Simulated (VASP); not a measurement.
# BaZrO3 (Pm-3m) in VASP: further runs

The runs below take BaZrO3 through relaxation of cell and atoms, single point, with PBE+D4.

Everything below comes from runs of VASP 6.6.1. Logs are shortened: lines on timing, memory, paths and dates and some standing lists are left out, and cuts for length are marked.

**1. The cell of the first run**

The structure is cubic, space group Pm-3m (No. 221). The conventional cell has a = 4.191 Å, b = 4.191 Å, c = 4.191 Å, α = 90.00°, β = 90.00°, γ = 90.00°. Ba (site symmetry m-3m) has 12 O at 2.96 Å and 8 Zr at 3.63 Å within 3.9 Å. Zr (site symmetry m-3m) has 6 O at 2.10 Å within 2.8 Å. Within 2.8 Å of O (site symmetry 4/mmm) lie 2 Zr at 2.10 Å.

**2. Relaxation of cell and atoms, PBE+D4**

INCAR

```
ALGO     = Normal         # electronic algorithm
EDIFF    = 1E-7           # SCF threshold, eV
EDIFFG   = -0.001         # ionic threshold
ENCUT    = 600            # plane-wave cutoff, eV
GGA      = PE             # functional
GGA_COMPAT= False        
IBRION   = 2              # ionic algorithm
ISIF     = 3              # what is computed and relaxed
ISMEAR   = 0              # smearing method
IVDW     = 13             # dispersion correction
LASPH    = True           # aspherical terms in the spheres
LCHARG   = False          # write CHGCAR
LREAL    = False          # projectors in reciprocal space
LWAVE    = False          # write WAVECAR
NELM     = 120            # most SCF steps
NELMIN   = 4            
NSW      = 80             # ionic steps
PREC     = Accurate       # precision mode
SIGMA    = 0.01           # smearing width, eV
```

KPOINTS

```
k-points
0
Gamma
  4 4 4
```

POSCAR

```
BaZrO3
1.0
    4.1913400000      0.0000000000      0.0000000000
    0.0000000000      4.1913400000      0.0000000000
    0.0000000000      0.0000000000      4.1913400000
Ba Zr O
1 1 3
Direct
    0.0000000000      0.0000000000      0.0000000000
    0.5000000000      0.5000000000      0.5000000000
    0.0000000000      0.5000000000      0.5000000000
    0.5000000000      0.0000000000      0.5000000000
    0.5000000000      0.5000000000      0.0000000000
```

Potentials or basis: VASP PAW PBE potentials, release 64 (Ba_sv, Zr_sv, O).

The run is started by

```console
cat potpaw_PBE.64/Ba_sv/POTCAR potpaw_PBE.64/Zr_sv/POTCAR potpaw_PBE.64/O/POTCAR > POTCAR
mpirun -np 1 vasp_std > vasp.out
```

OUTCAR:

```text
EDIFF = 1E-7
   EDIFFG = -0.001
   ENCUT = 600
   GGA = PE
   IBRION = 2
   ISIF = 3
   ISMEAR = 0
   IVDW = 13
   LASPH = True
   LREAL = False
   NELM = 120
   NELMIN = 4
   NSW = 80
   PREC = Accurate

 ion  position               nearest neighbor table
   1  0.000  0.000  0.000-   3 2.96   4 2.96   5 2.96   3 2.96   4 2.96   3 2.96   5 2.96   3 2.96
                             4 2.96   5 2.96   4 2.96   5 2.96   2 3.63   2 3.63   2 3.63   2 3.63
   2  0.500  0.500  0.500-   3 2.10   4 2.10   5 2.10   5 2.10   4 2.10   3 2.10   1 3.63   1 3.63
                             1 3.63   1 3.63   1 3.63   1 3.63   1 3.63   1 3.63
   3  0.000  0.500  0.500-   2 2.10   2 2.10   1 2.96   1 2.96   1 2.96   1 2.96
   4  0.500  0.000  0.500-   2 2.10   2 2.10   1 2.96   1 2.96   1 2.96   1 2.96
   5  0.500  0.500  0.000-   2 2.10   2 2.10   1 2.96   1 2.96   1 2.96   1 2.96

  LATTYP: Found a simple cubic cell.
 ALAT       =     4.1913400000

  Lattice vectors:

 A1 = (   4.1913400000,   0.0000000000,   0.0000000000)
 A2 = (   0.0000000000,   4.1913400000,   0.0000000000)
 A3 = (   0.0000000000,   0.0000000000,   4.1913400000)

Analysis of symmetry for initial positions (statically):
=====================================================================
 Subroutine PRICEL returns:
 Original cell was already a primitive cell.

 Routine SETGRP: Setting up the symmetry group for a
 simple cubic supercell.

 Subroutine GETGRP returns: Found 48 space group operations
 (whereof 48 operations were pure point group operations)
 out of a pool of 48 trial point group operations.

The static configuration has the point symmetry O_h .

Analysis of symmetry for dynamics (positions and initial velocities):
=====================================================================
 Subroutine PRICEL returns:
 Original cell was already a primitive cell.

 Routine SETGRP: Setting up the symmetry group for a
 simple cubic supercell.

 Subroutine GETGRP returns: Found 48 space group operations
 (whereof 48 operations were pure point group operations)
 out of a pool of 48 trial point group operations.

The dynamic configuration has the point symmetry O_h .

 Subroutine INISYM returns: Found 48 space group operations
 (whereof 48 operations are pure point group operations),
 and found     1 'primitive' translations

----------------------------------------------------------------------------------------

                                     Primitive cell

  volume of cell :      73.6307

  direct lattice vectors                    reciprocal lattice vectors
     4.191340000  0.000000000  0.000000000     0.238587182  0.000000000  0.000000000
     0.000000000  4.191340000  0.000000000     0.000000000  0.238587182  0.000000000
     0.000000000  0.000000000  4.191340000     0.000000000  0.000000000  0.238587182

  length of vectors
     4.191340000  4.191340000  4.191340000     0.238587182  0.238587182  0.238587182

  position of ions in fractional coordinates (direct lattice)
     0.000000000  0.000000000  0.000000000
     0.500000000  0.500000000  0.500000000
     0.000000000  0.500000000  0.500000000
     0.500000000  0.000000000  0.500000000
     0.500000000  0.500000000  0.000000000

  ion indices of the primitive-cell ions
   primitive index   ion index
                 1           1
                 2           2
                 3           3
                 4           4
                 5           5

----------------------------------------------------------------------------------------

 KPOINTS: k-points

Automatic generation of k-mesh.
 Grid dimensions read from file:
 generate k-points for:    4    4    4

 Generating k-lattice:

  Cartesian coordinates                     Fractional coordinates (reciprocal lattice)
     0.059646796  0.000000000  0.000000000     0.250000000  0.000000000  0.000000000
     0.000000000  0.059646796  0.000000000     0.000000000  0.250000000  0.000000000
     0.000000000  0.000000000  0.059646796     0.000000000  0.000000000  0.250000000

  Length of vectors
     0.059646796  0.059646796  0.059646796

  Shift w.r.t. Gamma in fractional coordinates (k-lattice)
     0.000000000  0.000000000  0.000000000

 Subroutine IBZKPT returns following result:
 ===========================================

 Found     10 irreducible k-points:

 Following reciprocal coordinates:
            Coordinates               Weight
  0.000000  0.000000  0.000000      1.000000
  0.250000  0.000000  0.000000      6.000000
  0.500000  0.000000  0.000000      3.000000
  0.250000  0.250000  0.000000     12.000000
  0.500000  0.250000  0.000000     12.000000
  0.500000  0.500000  0.000000      3.000000
  0.250000  0.250000  0.250000      8.000000
  0.500000  0.250000  0.250000     12.000000
  0.500000  0.500000  0.250000      6.000000
  0.500000  0.500000  0.500000      1.000000
   k-points           NKPTS =     10   k-points in BZ     NKDIM =     10   number of bands    NBANDS=     24
   number of dos      NEDOS =    301   number of ions     NIONS =      5
   total plane-waves  NPLWV =  46656
   dimension x,y,z NGX =    36 NGY =   36 NGZ =   36
   dimension x,y,z NGXF=    72 NGYF=   72 NGZF=   72
   ions per type =               1   1   3
   NGX,Y,Z   is equivalent  to a cutoff of  14.28, 14.28, 14.28 a.u.
   NGXF,Y,Z  is equivalent  to a cutoff of  28.56, 28.56, 28.56 a.u.
 SYSTEM =  unknown system
   PREC   = accura    normal or accurate (medium, high low for compatibility)
   ISTART =      0    job   : 0-new  1-cont  2-samecut
   ICHARG =      2    charge: 1-file 2-atom 10-const
   ISPIN  =      1    spin polarized calculation?
   LNONCOLLINEAR =      F non collinear calculations
   LSORBIT =      F    spin-orbit coupling
   LASPH  =      T    aspherical Exc in radial PAW
   ENCUT  =  600.0 eV  44.10 Ry    6.64 a.u.   8.37  8.37  8.37*2*pi/ulx,y,z
   NELM   =    120;   NELMIN=  4; NELMDL= -5     # of ELM steps
   EDIFF  = 0.1E-06   stopping-criterion for ELM
   LREAL  =      F    real-space projection
   EDIFFG = -.1E-02   stopping-criterion for IOM
   NSW    =     80    number of steps for IOM
   IBRION =      2    ionic relax: 0-MD 1-quasi-New 2-CG
   NFREE  =      1    steps in history (QN), initial steepest desc. (CG)
   ISIF   =      3    stress and relaxation
   ISYM   =      2    0-nonsym 1-usesym 2-fastsym
   POTIM  = 0.5000    time-step for ionic-motion
   TEBEG  =    0.0;   TEEND  =   0.0 temperature during run
   PSTRESS=    0.0 pullay stress
   NELECT =      40.0000    total number of electrons
   NUPDOWN=      -1.0000    fix difference up-down
   EMIN   =  10.00;   EMAX   =-10.00  energy-range for DOS
   EFERMI =   0.00;   METHOD = LEGACY
   ISMEAR =     0;   SIGMA  =   0.01  broadening in eV -4-tet -1-fermi 0-gaus
   EFERMI_NEDOS =   21; number of points for ismear=-14 and -15
   IALGO  =     38    algorithm
   IMIX   =      4    mixing-type and parameters
     AMIX     =   0.40;   BMIX     =  1.00
     AMIX_MAG =   1.60;   BMIX_MAG =  1.00
  volume/ion in A,a.u.               =      14.73        99.38
  Fermi-wavevector in a.u.,A,eV,Ry     =   1.335802  2.524299 24.277770  1.784366
  Thomas-Fermi vector in A             =   2.464478
   LORBIT       =      0    0 simple, 1 ext, 2 COOP (PROOUT), +10 PAW based schemes
   GGA     = PE    functional components
   LHFCALC =     F    Hartree Fock is set to
   AEXX    =    0.0000 exact exchange contribution
   IVDW    =    13    specifies the selected vdW correction
   LEPSILON=     F    determine dielectric tensor
   LRPA    =     F    only Hartree local field effects (RPA)
 conjugate gradient relaxation of ions
 non-spin polarized calculation
 Gauss-broadening in eV      SIGMA  =   0.01
  energy-cutoff  :      600.00
  volume of cell :       73.63
 maximum number of plane-waves:      2517
 NGX is ok and might be reduce to    36
   NGX = 17   NGY = 17   NGZ = 17

--------------------------------------- Ionic step        1  -------------------------------------------

 number of electron      40.0000010 magnetization

 Free energy of the ion-electron system (eV)
  ---------------------------------------------------
  ext. energy  EPLUGINS =         0.00000000
  ---------------------------------------------------
  free energy    TOTEN  =       -41.68380083 eV

  energy without entropy =      -41.68380083  energy(sigma->0) =      -41.68380083

------------------------ aborting loop because EDIFF is reached ----------------------------------------

  DFT-D4 for vdW energy calculation

  Edisp (eV):   -1.00120

  FORCE on cell =-STRESS in cart. coord.  units (eV):
  Direction    XX          YY          ZZ          XY          YZ          ZX
  --------------------------------------------------------------------------------------
  -------------------------------------------------------------------------------------
  Total       1.23736     1.23736     1.23736    -0.00000    -0.00000     0.00000
  in kB      26.92456    26.92456    26.92456    -0.00000    -0.00000     0.00000
  external pressure =       26.92 kB  Pullay stress =        0.00 kB
[... 67 lines left out ...]
  energy  without entropy=      -42.6830312927  energy(sigma->0) =      -42.68303129

--------------------------------------- Ionic step        3  -------------------------------------------

 number of electron      40.0000019 magnetization

 Free energy of the ion-electron system (eV)
  ---------------------------------------------------
  ext. energy  EPLUGINS =         0.00000000
  ---------------------------------------------------
  free energy    TOTEN  =       -41.71167423 eV

  energy without entropy =      -41.71167423  energy(sigma->0) =      -41.71167423

 E-fermi :   3.8084     XC(G=0): -10.6857

 val. band max:        3.6704629872   @ k =   0.5000   0.5000   0.5000
 cond. band min:       6.8171306032   @ k =   0.0000   0.0000   0.0000
 fundamental gap:      3.1466676160
 Fermi energy:         3.8084068056

 k-point     1 :       0.0000    0.0000    0.0000
  band No.  band energies     occupation
      1     -43.4649      2.00000
      2     -21.6980      2.00000
      3     -21.6027      2.00000
      4     -21.6027      2.00000
      5     -21.6027      2.00000
      6     -12.6719      2.00000
[... 295 lines left out ...]
  FREE ENERGIE OF THE ION-ELECTRON SYSTEM (eV)
  ---------------------------------------------------
  free  energy   TOTEN  =       -42.6953581996 eV

  energy  without entropy=      -42.6953581996  energy(sigma->0) =      -42.69535820

 reached required accuracy - stopping structural energy minimisation
```

It took 64 s on 1 thread of Intel Xeon 8481C, shared host; peak memory 0.23 GiB.

Results:

```yaml
Free_energy: -42.6954 eV
Relaxed_volume: 14.98 Å³/atom
Relaxed_cell: a = 4.215 Å, b = 4.215 Å, c = 4.215 Å, α = 90.00°, β = 90.00°, γ = 90.00°
Space_group_after_relaxing_to_0.1_Å: Pm-3m (No. 221)
Energy_gained_by_relaxing: 2.1 meV/atom
Ionic_steps: 3
Pressure_after_relaxing: 0.0 GPa
Band_gap_on_the_k_mesh: 3.15 eV (least direct gap 3.39 eV)
Dispersion_energy_per_atom: -0.197 eV
```

The path:
| step | energy change (eV) | largest force (eV/Å) | pressure (GPa) | volume (Å³) |
| --- | --- | --- | --- | --- |
| 1 | 0.0000 | 0.0000 | 2.69 | 73.63 |
| 2 | 0.0020 | 0.0000 | -2.75 | 76.30 |
| 3 | -0.0104 | 0.0000 | 0.00 | 74.89 |

Final structure:
```
Ba Zr O
1.0
     4.21508    0.00000    0.00000
     0.00000    4.21508    0.00000
     0.00000    0.00000    4.21508
Ba Zr O
1 1 3
Cartesian
  0.0000 0.0000 0.0000
  2.1075 2.1075 2.1075
  0.0000 2.1075 2.1075
  2.1075 0.0000 2.1075
  2.1075 2.1075 0.0000
```

Caveat: spin-orbit coupling is left out, which moves the levels of the heavy elements. A hybrid or GW would open this gap; PBE tends to underestimate it.

**3. Single point, PBE+D4**

This run uses another cell than the first one, of 14.90 Å³/atom.

INCAR

```
PREC = Accurate
ENCUT = 600
EDIFF = 1E-6
ISMEAR = 0
SIGMA = 0.01
LREAL = False
LASPH = True
NELM = 120
ALGO = Normal
ISIF = 2
LWAVE = False
LCHARG = False
GGA = PE
IVDW = 13
NBANDS = 28
GGA_COMPAT = False
```

KPOINTS

```
regular mesh
0
Gamma
  4 4 4
```

POSCAR: that of step 2 with these lines changed.

```diff
@@ -2,5 +2,5 @@
 1.0
-    4.1913400000      0.0000000000      0.0000000000
-    0.0000000000      4.1913400000      0.0000000000
-    0.0000000000      0.0000000000      4.1913400000
+    4.2073895215      0.0000000000      0.0000000000
+    0.0000000000      4.2073895215      0.0000000000
+    0.0000000000      0.0000000000      4.2073895215
 Ba Zr O
```

Potentials or basis: VASP PAW PBE potentials, release 64 (Ba_sv, Zr_sv, O).

The run is started by

```console
cat potpaw_PBE.64/Ba_sv/POTCAR potpaw_PBE.64/Zr_sv/POTCAR potpaw_PBE.64/O/POTCAR > POTCAR
mpirun -np 1 vasp_std > vasp.out
```

OUTCAR:

```text
PREC = Accurate
   ENCUT = 600
   EDIFF = 1E-6
   ISMEAR = 0
   LREAL = False
   LASPH = True
   NELM = 120
   ISIF = 2
   GGA = PE
   IVDW = 13

 ion  position               nearest neighbor table
   1  0.000  0.000  0.000-   3 2.98   4 2.98   5 2.98   3 2.98   4 2.98   3 2.98   5 2.98   3 2.98
                             4 2.98   5 2.98   4 2.98   5 2.98   2 3.64   2 3.64   2 3.64   2 3.64
   2  0.500  0.500  0.500-   3 2.10   4 2.10   5 2.10   5 2.10   4 2.10   3 2.10   1 3.64   1 3.64
                             1 3.64   1 3.64   1 3.64   1 3.64   1 3.64   1 3.64
[... 505 lines left out ...]
  -------------------------------------------------------------------------------------
  Total       0.38627     0.38627     0.38627    -0.00000     0.00000    -0.00000
  in kB       8.30920     8.30920     8.30920    -0.00000     0.00000    -0.00000
  external pressure =        8.31 kB  Pullay stress =        0.00 kB

 VOLUME and BASIS-vectors are now :
 -----------------------------------------------------------------------------
  energy-cutoff  :      600.00
  volume of cell :       74.48
      direct lattice vectors                 reciprocal lattice vectors
     4.207389521  0.000000000  0.000000000     0.237677067  0.000000000  0.000000000
     0.000000000  4.207389521  0.000000000     0.000000000  0.237677067  0.000000000
     0.000000000  0.000000000  4.207389521     0.000000000  0.000000000  0.237677067

 POSITION                                       TOTAL-FORCE (eV/Angst)
 -----------------------------------------------------------------------------------
      0.00000      0.00000      0.00000         0.000000      0.000000      0.000000
      2.10369      2.10369      2.10369         0.000000      0.000000      0.000000
      0.00000      2.10369      2.10369         0.000000      0.000000      0.000000
      2.10369      0.00000      2.10369         0.000000      0.000000      0.000000
      2.10369      2.10369      0.00000         0.000000      0.000000      0.000000
 -----------------------------------------------------------------------------------
    total drift:                                0.000000      0.000000      0.000000

  FREE ENERGIE OF THE ION-ELECTRON SYSTEM (eV)
  ---------------------------------------------------
  free  energy   TOTEN  =       -42.6956577295 eV

  energy  without entropy=      -42.6956577295  energy(sigma->0) =      -42.69565773
```

OSZICAR:

```text
N       E                     dE             d eps       ncg     rms          rms(c)
DAV:   1     0.331136556636E+03    0.33114E+03   -0.23794E+04   560   0.157E+03
DAV:   2    -0.256203414035E+02   -0.35676E+03   -0.34737E+03   680   0.372E+02
DAV:   3    -0.486205159175E+02   -0.23000E+02   -0.22898E+02   868   0.880E+01
DAV:   4    -0.493044815258E+02   -0.68397E+00   -0.68294E+00   784   0.121E+01
DAV:   5    -0.493152271199E+02   -0.10746E-01   -0.10745E-01   788   0.121E+00    0.283E+01
DAV:   6    -0.418032697346E+02    0.75120E+01   -0.39382E+01   660   0.381E+01    0.125E+01
DAV:   7    -0.417227551016E+02    0.80515E-01   -0.28315E+00   784   0.907E+00    0.754E+00
DAV:   8    -0.417089792762E+02    0.13776E-01   -0.35596E-01   624   0.422E+00    0.699E-01
DAV:   9    -0.417050435305E+02    0.39357E-02   -0.64028E-02   748   0.136E+00    0.505E-01
DAV:  10    -0.417067157714E+02   -0.16722E-02   -0.16632E-02   748   0.104E+00    0.247E-01
DAV:  11    -0.417062934489E+02    0.42232E-03   -0.20951E-03   688   0.360E-01    0.396E-02
DAV:  12    -0.417063603104E+02   -0.66861E-04   -0.20245E-04   672   0.970E-02    0.414E-02
DAV:  13    -0.417063564208E+02    0.38895E-05   -0.33822E-05   796   0.381E-02    0.581E-03
DAV:  14    -0.417063569373E+02   -0.51652E-06   -0.61074E-06   652   0.182E-02
   1 F= -.42695658E+02 E0= -.42695658E+02  d E =-.153302-151
```

It took 27 s on 1 thread of Intel Xeon (Emerald Rapids), shared host; peak memory 0.21 GiB.

What came out:

- Free energy: -42.6957 eV
- Pressure: 0.8 GPa
- Band gap on the k mesh: 3.16 eV (least direct gap 3.40 eV)
- Dispersion energy per atom: -0.198 eV

Caveat: spin-orbit coupling is left out, which moves the levels of the heavy elements. A k mesh can miss the band edges.
